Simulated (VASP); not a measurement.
A run of VASP 6.6.1 is set up as follows.

The input INCAR:

```
SYSTEM = NbN
  ALGO = Normal
  EDIFF = 1E-8
  ENCUT = 520
  GGA_COMPAT = .False.
  ISIF = 2
  ISMEAR = -1
  LASPH = .True.
  LCHARG = .False.
  LEFG = .True.
  LREAL = .False.
  LWAVE = .False.
  NBANDS = 16
  NELM = 120
  PREC = Accurate
  SIGMA = 0.08
```

KPOINTS

```
k-points
0
Gamma
  13 13 13
  0 0 0
```

POSCAR

```
NbN
1.0
    0.0000000000      2.2383900000      2.1945000000
    2.2383900000      0.0000000000      2.1945000000
    2.2383900000      2.2383900000      0.0000000000
Nb N
1 1
Direct
    0.5000000000      0.5000000000      0.5000000000
    0.0000000000      0.0000000000      0.0000000000
```

Potentials or basis: VASP PAW LDA potentials, release 64 (Nb_sv, N).

The run is started by

```console
$ cat potpaw_LDA.64/Nb_sv/POTCAR potpaw_LDA.64/N/POTCAR > POTCAR
$ mpirun -np 1 vasp_std > vasp.out
```

Q: Predict the pressure.

A: -18.8 GPa.

Q: Predict the band gap on the k mesh.

A: Zero (band 9 reaches 14.46 eV, above the bottom of band 10 at 11.20 eV).

Stress tensor (GPa, compression positive):
```
-22.11   0.00   0.00
  0.00 -22.11   0.00
  0.00   0.00 -12.14
```

Caveat: the cell differs from its parent crystal (equal xx and yy strain of +2 %); without QUAD_EFG the Cq values of the log hold for a quadrupole moment of 1 mb, not for the nuclei.

Timing: the VASP run behind this (2 atoms in its input) took 45 s of wall time on one MPI rank of Intel Xeon 6975P-C. The host was shared, so the time is rough.
